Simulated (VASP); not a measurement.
# CaF2 (Fm-3m) in VASP: a series of runs, part 2 of 2

VASP 6.6.1.

## 4. Single point, r2SCAN (14.12 Å³/atom)

This run uses another cell than the first one, of 14.12 Å³/atom.

POSCAR

```
CaF2
1.0
    0.0000000000      2.7669383318      2.7669383318
    2.7669383318      0.0000000000      2.7669383318
    2.7669383318      2.7669383318      0.0000000000
Ca F
1 2
Direct
    0.0000000000      0.0000000000      0.0000000000
    0.7500000000      0.7500000000      0.7500000000
    0.2500000000      0.2500000000      0.2500000000
```

INCAR.step1

```
SYSTEM = CaF2
PREC = Accurate ; ENCUT = 660
ISMEAR = -1 ; SIGMA = 0.05
LREAL = .False. ; LASPH = .True.
NELM = 120 ; NBANDS = 19
GGA = PE ; ALGO = Normal
EDIFF = 1E-5 ; LWAVE = .True.
LCHARG = .False. ; GGA_COMPAT = .False.
```

INCAR.step2

```
SYSTEM = CaF2
PREC = Accurate ; ENCUT = 660
EDIFF = 1E-6 ; ISMEAR = -1
SIGMA = 0.05 ; LREAL = .False.
LASPH = .True. ; NELM = 120
ALGO = Normal ; ISIF = 2
LWAVE = .False. ; LCHARG = .False.
METAGGA = R2SCAN ; LMIXTAU = .True.
NBANDS = 19 ; ISTART = 1
GGA_COMPAT = .False.
```

KPOINTS

```
Automatic mesh
0
Gamma
  8 8 8
  0 0 0
```

Potentials or basis: VASP PAW PBE potentials, release 64 (Ca_sv, F).

The run is started by

```sh
cat potpaw_PBE.64/Ca_sv/POTCAR potpaw_PBE.64/F/POTCAR > POTCAR
cp INCAR.step1 INCAR
mpirun -np 1 vasp_std > vasp.out
cp INCAR.step2 INCAR
mpirun -np 1 vasp_std > vasp.out
```

OUTCAR:

```text
SYSTEM = CaF2
   PREC = Accurate
   ENCUT = 660
   EDIFF = 1E-6
   ISMEAR = -1
   LREAL = .False.
   LASPH = .True.
   NELM = 120
   ISIF = 2
   METAGGA = R2SCAN
   ISTART = 1

 ion  position               nearest neighbor table
   1  0.000  0.000  0.000-   2 2.40   2 2.40   3 2.40   3 2.40   3 2.40   3 2.40   2 2.40   2 2.40

   2  0.750  0.750  0.750-   1 2.40   1 2.40   1 2.40   1 2.40
   3  0.250  0.250  0.250-   1 2.40   1 2.40   1 2.40   1 2.40

  LATTYP: Found a face centered cubic cell.
 ALAT       =     5.5338766636

  Lattice vectors:

 A1 = (   0.0000000000,   2.7669383318,   2.7669383318)
 A2 = (   2.7669383318,   0.0000000000,   2.7669383318)
 A3 = (   2.7669383318,   2.7669383318,   0.0000000000)

Analysis of symmetry for initial positions (statically):
=====================================================================
 Subroutine PRICEL returns:
 Original cell was already a primitive cell.

 Routine SETGRP: Setting up the symmetry group for a
 face centered cubic supercell.

 Subroutine GETGRP returns: Found 48 space group operations
 (whereof 48 operations were pure point group operations)
 out of a pool of 48 trial point group operations.

The static configuration has the point symmetry O_h .

Analysis of symmetry for dynamics (positions and initial velocities):
=====================================================================
 Subroutine PRICEL returns:
 Original cell was already a primitive cell.

 Routine SETGRP: Setting up the symmetry group for a
 face centered cubic supercell.

 Subroutine GETGRP returns: Found 48 space group operations
 (whereof 48 operations were pure point group operations)
 out of a pool of 48 trial point group operations.

The dynamic configuration has the point symmetry O_h .

 Subroutine INISYM returns: Found 48 space group operations
 (whereof 48 operations are pure point group operations),
 and found     1 'primitive' translations

----------------------------------------------------------------------------------------

                                     Primitive cell

  volume of cell :      42.3671

  direct lattice vectors                    reciprocal lattice vectors
     0.000000000  2.766938332  2.766938332    -0.180705148  0.180705148  0.180705148
     2.766938332  0.000000000  2.766938332     0.180705148 -0.180705148  0.180705148
     2.766938332  2.766938332  0.000000000     0.180705148  0.180705148 -0.180705148

  length of vectors
     3.913041715  3.913041715  3.913041715     0.312990497  0.312990497  0.312990497

  position of ions in fractional coordinates (direct lattice)
     0.000000000  0.000000000  0.000000000
     0.750000000  0.750000000  0.750000000
     0.250000000  0.250000000  0.250000000

  ion indices of the primitive-cell ions
   primitive index   ion index
                 1           1
                 2           2
                 3           3

----------------------------------------------------------------------------------------

 KPOINTS: Automatic mesh

Automatic generation of k-mesh.
 Grid dimensions read from file:
 generate k-points for:    8    8    8

 Generating k-lattice:

  Cartesian coordinates                     Fractional coordinates (reciprocal lattice)
    -0.022588143  0.022588143  0.022588143     0.125000000  0.000000000  0.000000000
     0.022588143 -0.022588143  0.022588143     0.000000000  0.125000000  0.000000000
     0.022588143  0.022588143 -0.022588143     0.000000000  0.000000000  0.125000000

  Length of vectors
     0.039123812  0.039123812  0.039123812

  Shift w.r.t. Gamma in fractional coordinates (k-lattice)
     0.000000000  0.000000000  0.000000000

 Subroutine IBZKPT returns following result:
 ===========================================

 Found     29 irreducible k-points:

 Following reciprocal coordinates:
            Coordinates               Weight
  0.000000  0.000000  0.000000      1.000000
  0.125000  0.000000  0.000000      8.000000
  0.250000  0.000000  0.000000      8.000000
  0.375000  0.000000  0.000000      8.000000
  0.500000  0.000000  0.000000      4.000000
  0.125000  0.125000  0.000000      6.000000
[... 16 lines left out ...]
  0.500000  0.250000  0.125000     48.000000
 -0.375000  0.250000  0.125000     24.000000
 [... further k-points ...]
   k-points           NKPTS =     29   k-points in BZ     NKDIM =     29   number of bands    NBANDS=     19
   number of dos      NEDOS =    301   number of ions     NIONS =      3
   total plane-waves  NPLWV =  46656
   dimension x,y,z NGX =    36 NGY =   36 NGZ =   36
   dimension x,y,z NGXF=    72 NGYF=   72 NGZF=   72
   ions per type =               1   2
   NGX,Y,Z   is equivalent  to a cutoff of  15.29, 15.29, 15.29 a.u.
   NGXF,Y,Z  is equivalent  to a cutoff of  30.59, 30.59, 30.59 a.u.
 SYSTEM =  CaF2
   PREC   = accura    normal or accurate (medium, high low for compatibility)
   ISTART =      1    job   : 0-new  1-cont  2-samecut
   ICHARG =      0    charge: 1-file 2-atom 10-const
   ISPIN  =      1    spin polarized calculation?
   LNONCOLLINEAR =      F non collinear calculations
   LSORBIT =      F    spin-orbit coupling
   LASPH  =      T    aspherical Exc in radial PAW
   ENCUT  =  660.0 eV  48.51 Ry    6.96 a.u.   8.20  8.20  8.20*2*pi/ulx,y,z
   NELM   =    120;   NELMIN=  2; NELMDL=  0     # of ELM steps
   EDIFF  = 0.1E-05   stopping-criterion for ELM
   LREAL  =      F    real-space projection
   EDIFFG = 0.1E-04   stopping-criterion for IOM
   NSW    =      0    number of steps for IOM
   IBRION =     -1    ionic relax: 0-MD 1-quasi-New 2-CG
   NFREE  =      0    steps in history (QN), initial steepest desc. (CG)
   ISIF   =      2    stress and relaxation
   ISYM   =      2    0-nonsym 1-usesym 2-fastsym
   POTIM  = 0.5000    time-step for ionic-motion
   TEBEG  =    0.0;   TEEND  =   0.0 temperature during run
   PSTRESS=    0.0 pullay stress
   NELECT =      24.0000    total number of electrons
   NUPDOWN=      -1.0000    fix difference up-down
   EMIN   =  10.00;   EMAX   =-10.00  energy-range for DOS
   EFERMI =   0.00;   METHOD = LEGACY
   ISMEAR =    -1;   SIGMA  =   0.05  broadening in eV -4-tet -1-fermi 0-gaus
   EFERMI_NEDOS =   21; number of points for ismear=-14 and -15
   IALGO  =     38    algorithm
   IMIX   =      4    mixing-type and parameters
     AMIX     =   0.40;   BMIX     =  1.00
     AMIX_MAG =   1.60;   BMIX_MAG =  1.00
  volume/ion in A,a.u.               =      14.12        95.30
  Fermi-wavevector in a.u.,A,eV,Ry     =   1.354573  2.559772 24.964897  1.834868
  Thomas-Fermi vector in A             =   2.481733
   LORBIT       =      0    0 simple, 1 ext, 2 COOP (PROOUT), +10 PAW based schemes
   METAGGA = R2SCAN    functional components
   LHFCALC =     F    Hartree Fock is set to
   AEXX    =    0.0000 exact exchange contribution
   IVDW    =     0    specifies the selected vdW correction
   LEPSILON=     F    determine dielectric tensor
   LRPA    =     F    only Hartree local field effects (RPA)
 non-spin polarized calculation
  energy-cutoff  :      660.00
  volume of cell :       42.37
 maximum number of plane-waves:      1660
 NGX is ok and might be reduce to    36
   NGX = 17   NGY = 17   NGZ = 17

 number of electron      24.0000005 magnetization

 Free energy of the ion-electron system (eV)
  ---------------------------------------------------
  ext. energy  EPLUGINS =         0.00000000
  ---------------------------------------------------
  free energy    TOTEN  =       -25.94087373 eV

  energy without entropy =      -25.94087373  energy(sigma->0) =      -25.94087373

 E-fermi :  -0.6388     XC(G=0): -10.0346

 val. band max:       -1.7472462622   @ k =   0.5000   0.5000   0.0000
 cond. band min:       5.9763177572   @ k =   0.0000   0.0000   0.0000
 fundamental gap:      7.7235640194
 Fermi energy:        -0.6388278961

 k-point     1 :       0.0000    0.0000    0.0000
  band No.  band energies     occupation
      1     -39.1890      2.00000
      2     -22.7160      2.00000
      3     -22.0239      2.00000
      4     -19.2506      2.00000
      5     -19.2506      2.00000
      6     -19.2506      2.00000
[... 11 lines left out ...]
     18      10.1023      0.00000
     19      15.7496      0.00000
[... 489 lines left out ...]
      3     -22.5262      2.00000
      4     -19.3064      2.00000
      5     -19.1397      2.00000
      6     -18.9468      2.00000
[... 11 lines left out ...]
     18      11.1695      0.00000
     19      13.0743      0.00000

 [... further k-points ...]

------------------------ aborting loop because EDIFF is reached ----------------------------------------

  FORCE on cell =-STRESS in cart. coord.  units (eV):
  Direction    XX          YY          ZZ          XY          YZ          ZX
  --------------------------------------------------------------------------------------
  -------------------------------------------------------------------------------------
  Total       -1.0232699     -1.0232699     -1.0232699     -0.0000000      0.0000000     -0.0000000
  in kB      -38.6965575    -38.6965575    -38.6965575     -0.0000000      0.0000000     -0.0000000
  external PRESSURE =     -38.6965575 kB  Pullay stress =       0.0000000 kB

 VOLUME and BASIS-vectors are now :
 -----------------------------------------------------------------------------
  energy-cutoff  :      660.00
  volume of cell :       42.37
      direct lattice vectors                 reciprocal lattice vectors
     0.000000000  2.766938332  2.766938332    -0.180705148  0.180705148  0.180705148
     2.766938332  0.000000000  2.766938332     0.180705148 -0.180705148  0.180705148
     2.766938332  2.766938332  0.000000000     0.180705148  0.180705148 -0.180705148

 POSITION                                       TOTAL-FORCE (eV/Angst)
 -----------------------------------------------------------------------------------
      0.00000      0.00000      0.00000         0.000000     -0.000000      0.000000
      4.15041      4.15041      4.15041        -0.000000     -0.000000     -0.000000
      1.38347      1.38347      1.38347         0.000000      0.000000      0.000000
 -----------------------------------------------------------------------------------
    total drift:                                0.000000      0.000000      0.000000

  FREE ENERGIE OF THE ION-ELECTRON SYSTEM (eV)
  ---------------------------------------------------
  free  energy   TOTEN  =       -25.9408737253 eV

  energy  without entropy=      -25.9408737253  energy(sigma->0) =      -25.94087373
```

Run time: 3 min. Hardware: 1 thread of Intel Xeon 8259CL, shared host; peak memory 0.23 GiB.

What came out:

```yaml
Free_energy: -25.9409 eV
Pressure: -3.9 GPa
Band_gap_on_the_k_mesh: 7.72 eV (least direct gap 7.97 eV)
```

Caveat: the cell stands under tension; the PAW data sets were made with another functional, which shifts forces and pressure a little. A k mesh can miss the band edges.

## 5. The runs side by side

| cell | gap on the mesh (eV) | pressure (GPa) |
| --- | --- | --- |
| a = 3.783 Å, angles 60.0°, 3 atoms | 8.32 | 5.5 |
| a = 3.888 Å, angles 60.0°, 3 atoms | 7.84 | -2.4 |
| a = 3.913 Å, angles 60.0°, 3 atoms | 7.72 | -3.9 |

Alike in all rows: task single point; level r2SCAN; potentials or basis VASP PAW PBE potentials, release 64 (Ca_sv, F); no spin polarisation; k mesh 8 × 8 × 8; cutoff (eV) 660; smearing fermi-dirac 0.05 eV.

Caveats: the PAW data sets were made with another functional, which shifts forces and pressure a little; the cell stands under pressure (at least some runs); the cell stands under tension (at least some runs).

Total energies depend on the potentials used, so only differences within one code and one set of settings carry meaning.
